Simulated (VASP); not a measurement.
# BaY2NiO5 in VASP: single point with PBE+U

Aim: the single point of BaY2NiO5 with PBE+U.

Everything below comes from runs of VASP 6.6.1. Logs are shortened: lines on timing, memory, paths and dates and some standing lists are left out, and cuts for length are marked.

**1. The cell of the first run**

The cell holds a disordered packing, 9 atoms: a = 5.911 Å, b = 4.122 Å, c = 5.539 Å, α = 83.34°, β = 84.12°, γ = 90.04°.

**2. Single point, PBE+U**

POSCAR

```
BaY2NiO5
1.0
    5.8890770000      0.4192380000     -0.2820850000
   -0.2903930000      4.1105940000      0.0998760000
    0.7902780000      0.5679940000      5.4527050000
Y Ba Ni O
2 1 1 5
Direct
    0.6123760000      0.5050380000      0.1251060000
    0.4309050000      0.1200440000      0.6338300000
    0.1473910000      0.9465520000      0.1797820000
    0.7462370000      0.6148510000      0.6307250000
    0.7203370000      0.9767190000      0.3074180000
    0.0800500000      0.7101980000      0.6293480000
    0.9850850000      0.0279950000      0.7666890000
    0.2579180000      0.5955220000      0.8355560000
    0.9433350000      0.2586460000      0.5093980000
```

INCAR.step1

```
SYSTEM = BaY2NiO5
PREC = Accurate
ENCUT = 520
EDIFF = 1E-7
ISMEAR = -1
SIGMA = 0.1
LREAL = .FALSE.
LASPH = .TRUE.
NELM = 150
ALGO = Normal
ISIF = 2
LWAVE = .FALSE.
LCHARG = .TRUE.
LMAXMIX = 4
LDAU = .TRUE.
LDAUTYPE = 2
LDAUL = -1 -1 2 -1
LDAUU = 0 0 5.31 0
LDAUJ = 0 0 0 0
LDAUPRINT = 1
GGA = PE
NBANDS = 46
```

KPOINTS.step1

```
Automatic mesh
0
Gamma
  3 5 4
  0.5 0.5 0.5
```

INCAR.step2

```
SYSTEM = BaY2NiO5
PREC = Accurate
ENCUT = 520
EDIFF = 1E-7
ISMEAR = -5
SIGMA = 0.1
LREAL = .FALSE.
LASPH = .TRUE.
NELM = 150
ALGO = Normal
ISIF = 2
LWAVE = .FALSE.
LCHARG = .FALSE.
LMAXMIX = 4
LDAU = .TRUE.
LDAUTYPE = 2
LDAUL = -1 -1 2 -1
LDAUU = 0 0 5.31 0
LDAUJ = 0 0 0 0
LDAUPRINT = 1
GGA = PE
LORBIT = 10
NBANDS = 46
NEDOS = 2001
ICHARG = 11
```

KPOINTS.step2

```
Automatic mesh
0
G
  5 8 6
  0 0 0
```

Potentials or basis: VASP PAW PBE potentials, release 64 (Y_sv, Ba_sv, Ni, O).

The run is started by

```bash
> cat potpaw_PBE.64/Y_sv/POTCAR potpaw_PBE.64/Ba_sv/POTCAR potpaw_PBE.64/Ni/POTCAR potpaw_PBE.64/O/POTCAR > POTCAR
> cp INCAR.step1 INCAR
> cp KPOINTS.step1 KPOINTS
> mpirun -np 1 vasp_std > vasp.out
> cp INCAR.step2 INCAR
> cp KPOINTS.step2 KPOINTS
> mpirun -np 1 vasp_std > vasp.out
```

OUTCAR:

```text
SYSTEM = BaY2NiO5
   PREC = Accurate
   ENCUT = 520
   EDIFF = 1E-7
   ISMEAR = -5
   LREAL = .FALSE.
   LASPH = .TRUE.
   NELM = 150
   ISIF = 2
   GGA = PE
   LORBIT = 10
   ICHARG = 11

 ion  position               nearest neighbor table
   1  0.612  0.505  0.125-   5 2.41   5 2.41   4 2.76   8 2.77   4 3.07   9 3.12   2 3.15   3 3.30
                             3 3.55   2 3.56   3 3.70   2 3.74   3 3.93   2 4.07
   2  0.431  0.120  0.634-   5 2.48   8 2.48   8 2.53   7 2.68   6 2.68   4 2.76   4 2.80   9 3.07
                             9 3.07   1 3.15   3 3.30   3 3.31   1 3.56   1 3.74   1 4.07   3 4.43
   3  0.147  0.947  0.180-   9 2.56   7 2.56   6 2.56   5 2.56   8 2.56   8 3.13   1 3.30   2 3.30
                             2 3.31   9 3.34   7 3.35   4 3.42   1 3.55   1 3.70   1 3.93   2 4.43
   4  0.746  0.615  0.631-   9 2.01   6 2.01   5 2.21   7 2.44   1 2.76   2 2.76   2 2.80   1 3.07
                             3 3.42
   5  0.720  0.977  0.307-   4 2.21   1 2.41   1 2.41   2 2.48   3 2.56
   6  0.080  0.710  0.629-   7 1.66   8 1.66   4 2.01   3 2.56   2 2.68
   7  0.985  0.028  0.767-   9 1.66   6 1.66   4 2.44   3 2.56   2 2.68   3 3.35
   8  0.258  0.596  0.836-   6 1.66   2 2.48   2 2.53   3 2.56   1 2.77   3 3.13
   9  0.943  0.259  0.509-   7 1.66   4 2.01   3 2.56   2 3.07   2 3.07   1 3.12   3 3.34

  LATTYP: Found a triclinic cell.
 ALAT       =     6.5092736057
 B/A-ratio  =     0.6332578800
 C/A-ratio  =     0.9080453644
 COS(alpha) =     0.0006157812
 COS(beta)  =     0.0875648134
 COS(gamma) =     0.5344974082

  Lattice vectors:

 A1 = (   1.0806710000,  -3.5426000000,   5.3528290000)
 A2 = (   0.2903930000,  -4.1105940000,  -0.0998760000)
 A3 = (   5.8890770000,   0.4192380000,  -0.2820850000)

Analysis of symmetry for initial positions (statically):
=====================================================================
 Subroutine PRICEL returns:
 Original cell was already a primitive cell.

 Routine SETGRP: Setting up the symmetry group for a
 triclinic supercell.

 Subroutine GETGRP returns: Found  1 space group operations
 (whereof  1 operations were pure point group operations)
 out of a pool of  2 trial point group operations.

The static configuration has the point symmetry C_1 .

Analysis of symmetry for dynamics (positions and initial velocities):
=====================================================================
 Subroutine PRICEL returns:
 Original cell was already a primitive cell.

 Routine SETGRP: Setting up the symmetry group for a
 triclinic supercell.

 Subroutine GETGRP returns: Found  1 space group operations
 (whereof  1 operations were pure point group operations)
 out of a pool of  2 trial point group operations.

The dynamic configuration has the point symmetry C_1 .

 Subroutine INISYM returns: Found  1 space group operations
 (whereof  1 operations are pure point group operations),
 and found     1 'primitive' translations

----------------------------------------------------------------------------------------

                                     Primitive cell

  volume of cell :     133.3227

  direct lattice vectors                    reciprocal lattice vectors
     5.889077000  0.419238000 -0.282085000     0.167691889  0.012468678 -0.025602952
    -0.290393000  4.110594000  0.099876000    -0.018347998  0.242526867 -0.022604154
     0.790278000  0.567994000  5.452705000     0.009011287 -0.003797269  0.182484731

  length of vectors
     5.910715723  4.122048804  5.538876088     0.170092765  0.244268045  0.182746544

  position of ions in fractional coordinates (direct lattice)
     0.612376000  0.505038000  0.125106000
     0.430905000  0.120044000  0.633830000
     0.147391000  0.946552000  0.179782000
     0.746237000  0.614851000  0.630725000
     0.720337000  0.976719000  0.307418000
     0.080050000  0.710198000  0.629348000
     0.985085000  0.027995000  0.766689000
     0.257918000  0.595522000  0.835556000
     0.943335000  0.258646000  0.509398000

  ion indices of the primitive-cell ions
   primitive index   ion index
                 1           1
                 2           2
                 3           3
                 4           4
                 5           5
[... 69 lines left out ...]
   PREC   = accura    normal or accurate (medium, high low for compatibility)
   ISTART =      0    job   : 0-new  1-cont  2-samecut
   ICHARG =     11    charge: 1-file 2-atom 10-const
   ISPIN  =      1    spin polarized calculation?
   LNONCOLLINEAR =      F non collinear calculations
   LSORBIT =      F    spin-orbit coupling
   LASPH  =      T    aspherical Exc in radial PAW
   ENCUT  =  520.0 eV  38.22 Ry    6.18 a.u.  10.99  7.66 10.30*2*pi/ulx,y,z
   NELM   =    150;   NELMIN=  2; NELMDL=  0     # of ELM steps
   EDIFF  = 0.1E-06   stopping-criterion for ELM
   LREAL  =      F    real-space projection
   EDIFFG = 0.1E-05   stopping-criterion for IOM
   NSW    =      0    number of steps for IOM
   IBRION =     -1    ionic relax: 0-MD 1-quasi-New 2-CG
   NFREE  =      0    steps in history (QN), initial steepest desc. (CG)
   ISIF   =      2    stress and relaxation
   ISYM   =      2    0-nonsym 1-usesym 2-fastsym
   POTIM  = 0.5000    time-step for ionic-motion
   TEBEG  =    0.0;   TEEND  =   0.0 temperature during run
   PSTRESS=    0.0 pullay stress
   NELECT =      72.0000    total number of electrons
   NUPDOWN=      -1.0000    fix difference up-down
   EMIN   =  10.00;   EMAX   =-10.00  energy-range for DOS
   EFERMI =   0.00;   METHOD = LEGACY
   ISMEAR =    -5;   SIGMA  =   0.10  broadening in eV -4-tet -1-fermi 0-gaus
   EFERMI_NEDOS =   21; number of points for ismear=-14 and -15
   IALGO  =     38    algorithm
   IMIX   =      4    mixing-type and parameters
     AMIX     =   0.40;   BMIX     =  1.00
     AMIX_MAG =   1.60;   BMIX_MAG =  1.00
  volume/ion in A,a.u.               =      14.81        99.97
  Fermi-wavevector in a.u.,A,eV,Ry     =   1.333166  2.519319 24.182077  1.777333
  Thomas-Fermi vector in A             =   2.462045
   LORBIT       =     10    0 simple, 1 ext, 2 COOP (PROOUT), +10 PAW based schemes
 LDA+U is selected, type is set to LDAUTYPE =  2
   angular momentum for each species LDAUL =    -1   -1    2   -1
   U (eV)           for each species LDAUU =   0.0  0.0  5.3  0.0
   J (eV)           for each species LDAUJ =   0.0  0.0  0.0  0.0
   GGA     = PE    functional components
   LHFCALC =     F    Hartree Fock is set to
   AEXX    =    0.0000 exact exchange contribution
   IVDW    =     0    specifies the selected vdW correction
   LEPSILON=     F    determine dielectric tensor
   LRPA    =     F    only Hartree local field effects (RPA)
 non-spin polarized calculation
 Fermi weights with tetrahedron method with Bloechl corrections
  energy-cutoff  :      520.00
  volume of cell :      133.32
 maximum number of plane-waves:      3610
 NGX is ok and might be reduce to    48

atom =   4  type =  3  l = 2

 onsite density matrix

spin component  1

  0.8347  0.0236  0.0058 -0.0123 -0.0477
  0.0236  0.8623 -0.0023  0.0054 -0.0170
  0.0058 -0.0023  0.8844  0.0059  0.0285
 -0.0123  0.0054  0.0059  0.8896 -0.0127
 -0.0477 -0.0170  0.0285 -0.0127  0.9001

spin component  2

  0.8347  0.0236  0.0058 -0.0123 -0.0477
  0.0236  0.8623 -0.0023  0.0054 -0.0170
  0.0058 -0.0023  0.8844  0.0059  0.0285
 -0.0123  0.0054  0.0059  0.8896 -0.0127
 -0.0477 -0.0170  0.0285 -0.0127  0.9001

 occupancies and eigenvectors

  o =  0.7986  v =  0.8217 -0.2132 -0.2204  0.1988  0.4372  0.0000  0.0000  0.0000  0.0000  0.0000      0.0000  0.0000  0.0000  0.0000  0.0000  0.0000  0.0000  0.0000  0.0000  0.0000
  o =  0.7986  v =  0.0000  0.0000  0.0000  0.0000  0.0000  0.8217 -0.2132 -0.2204  0.1988  0.4372      0.0000  0.0000  0.0000  0.0000  0.0000  0.0000  0.0000  0.0000  0.0000  0.0000
  o =  0.8528  v = -0.0849  0.8565 -0.2982  0.0347  0.4112  0.0000  0.0000  0.0000  0.0000  0.0000      0.0000  0.0000  0.0000  0.0000  0.0000  0.0000  0.0000  0.0000  0.0000  0.0000
  o =  0.8528  v =  0.0000  0.0000  0.0000  0.0000  0.0000 -0.0849  0.8565 -0.2982  0.0347  0.4112      0.0000  0.0000  0.0000  0.0000  0.0000  0.0000  0.0000  0.0000  0.0000  0.0000
  o =  0.8822  v = -0.4038 -0.3522 -0.7875  0.2998  0.0538  0.0000  0.0000  0.0000  0.0000  0.0000      0.0000  0.0000  0.0000  0.0000  0.0000  0.0000  0.0000  0.0000  0.0000  0.0000
  o =  0.8822  v =  0.0000  0.0000  0.0000  0.0000  0.0000 -0.4038 -0.3522 -0.7875  0.2998  0.0538      0.0000  0.0000  0.0000  0.0000  0.0000  0.0000  0.0000  0.0000  0.0000  0.0000
  o =  0.8941  v = -0.0805  0.0982  0.3474  0.9279 -0.0476  0.0000  0.0000  0.0000  0.0000  0.0000      0.0000  0.0000  0.0000  0.0000  0.0000  0.0000  0.0000  0.0000  0.0000  0.0000
  o =  0.8941  v =  0.0000  0.0000  0.0000  0.0000  0.0000 -0.0805  0.0982  0.3474  0.9279 -0.0476      0.0000  0.0000  0.0000  0.0000  0.0000  0.0000  0.0000  0.0000  0.0000  0.0000
  o =  0.9434  v =  0.0000  0.0000  0.0000  0.0000  0.0000  0.3847  0.2955 -0.3488  0.0918 -0.7966      0.0000  0.0000  0.0000  0.0000  0.0000  0.0000  0.0000  0.0000  0.0000  0.0000
  o =  0.9434  v =  0.3847  0.2955 -0.3488  0.0918 -0.7966  0.0000  0.0000  0.0000  0.0000  0.0000      0.0000  0.0000  0.0000  0.0000  0.0000  0.0000  0.0000  0.0000  0.0000  0.0000

 number of electron      72.0000005 magnetization

 Free energy of the ion-electron system (eV)
  ---------------------------------------------------
  ext. energy  EPLUGINS =         0.00000000
  ---------------------------------------------------
  free energy    TOTEN  =       -46.40306638 eV

  energy without entropy =      -46.40306638  energy(sigma->0) =      -46.40306638

 E-fermi :   5.0147     XC(G=0): -10.7257

 val. band max:        5.0602348776   @ k =  -0.4000   0.2500   0.3333
 cond. band min:       4.9867526985   @ k =   0.4000  -0.3750   0.1667
 fundamental gap:     -0.0734821791
 Fermi energy:         5.0147443642

 k-point     1 :       0.0000    0.0000    0.0000
  band No.  band energies     occupation
      1     -38.2257      2.00000
      2     -38.0251      2.00000
      3     -22.6041      2.00000
      4     -18.5827      2.00000
      5     -18.4038      2.00000
      6     -18.3182      2.00000
[... 1165 lines left out ...]
     45       8.0874      0.00000
     46       8.5782      0.00000

 [... further k-points ...]

------------------------ aborting loop because EDIFF is reached ----------------------------------------

  FORCE on cell =-STRESS in cart. coord.  units (eV):
  Direction    XX          YY          ZZ          XY          YZ          ZX
  --------------------------------------------------------------------------------------
  -------------------------------------------------------------------------------------
  Total        7.8610284      3.4369113      9.7618959      2.4972119      2.0307795      4.9673135
  in kB       94.4682788     41.3023693    117.3115599     30.0097259     24.4044711     59.6936598
  external PRESSURE =      84.3607360 kB  Pullay stress =       0.0000000 kB

 VOLUME and BASIS-vectors are now :
 -----------------------------------------------------------------------------
  energy-cutoff  :      520.00
  volume of cell :      133.32
      direct lattice vectors                 reciprocal lattice vectors
     5.889077000  0.419238000 -0.282085000     0.167691889  0.012468678 -0.025602952
    -0.290393000  4.110594000  0.099876000    -0.018347998  0.242526867 -0.022604154
     0.790278000  0.567994000  5.452705000     0.009011287 -0.003797269  0.182484731

 POSITION                                       TOTAL-FORCE (eV/Angst)
 -----------------------------------------------------------------------------------
      3.55854      2.40380      0.55987         2.128524      0.487887     -0.049875
      3.00367      1.03412      3.34653        -0.434204     -0.218812      0.465171
      0.73520      4.05480      1.03326        -1.046235      0.286596      0.361638
      4.71455      3.19850      3.29006         0.397837     -0.582030     -0.858408
      4.20143      4.49150      1.57061        -3.474699     -1.166220     -0.992303
      0.76254      3.31036      3.48000        -1.350336      0.124138     -0.719658
      6.39901      0.96354      3.90545        -0.164017      0.818581      0.153200
      2.00629      3.03067      4.54276         4.093961     -1.540725      1.426859
      5.88283      1.74801      2.53733        -0.150832      1.790586      0.213376
 -----------------------------------------------------------------------------------
    total drift:                                0.010313      0.000112     -0.010045

  FREE ENERGIE OF THE ION-ELECTRON SYSTEM (eV)
  ---------------------------------------------------
  free  energy   TOTEN  =       -46.4030663759 eV

  energy  without entropy=      -46.4030663759  energy(sigma->0) =      -46.40306638

 total charge

# of ion       s       p       d       f       tot
--------------------------------------------------
    1        2.254   6.244   0.984   0.047   9.529
    2        2.215   6.264   0.998   0.060   9.538
    3        2.032   5.577   0.577   0.000   8.187
    4        0.382   0.346   8.713   0.000   9.440
    5        1.576   3.358   0.000   0.000   4.934
    6        1.644   3.160   0.000   0.000   4.804
    7        1.630   3.165   0.000   0.000   4.795
    8        1.606   3.273   0.000   0.000   4.879
    9        1.616   3.220   0.000   0.000   4.836
--------------------------------------------------
tot         14.955  34.607  11.273   0.107  60.942
```

Wall time 26 min (1 thread of Intel Xeon 8259CL, shared host); peak memory 0.78 GiB.

Results:

| Property | Result |
| --- | --- |
| Valence electrons inside the program's atomic spheres | Y 9.53, 9.54; Ba 8.19; Ni 9.44; O 4.93, 4.80, 4.79, 4.88, 4.84 |

Eigenvalues of the final occupation matrices:
```
    site  spin  trace               eigenvalues
site 4 d     1   4.37  0.80 0.85 0.88 0.89 0.94
site 4 d     2   4.37  0.80 0.85 0.88 0.89 0.94
```

Caveat: spin-orbit coupling is left out, which moves the levels of the heavy elements; the run has no spin polarisation; U without spin polarisation on a metal has little footing.
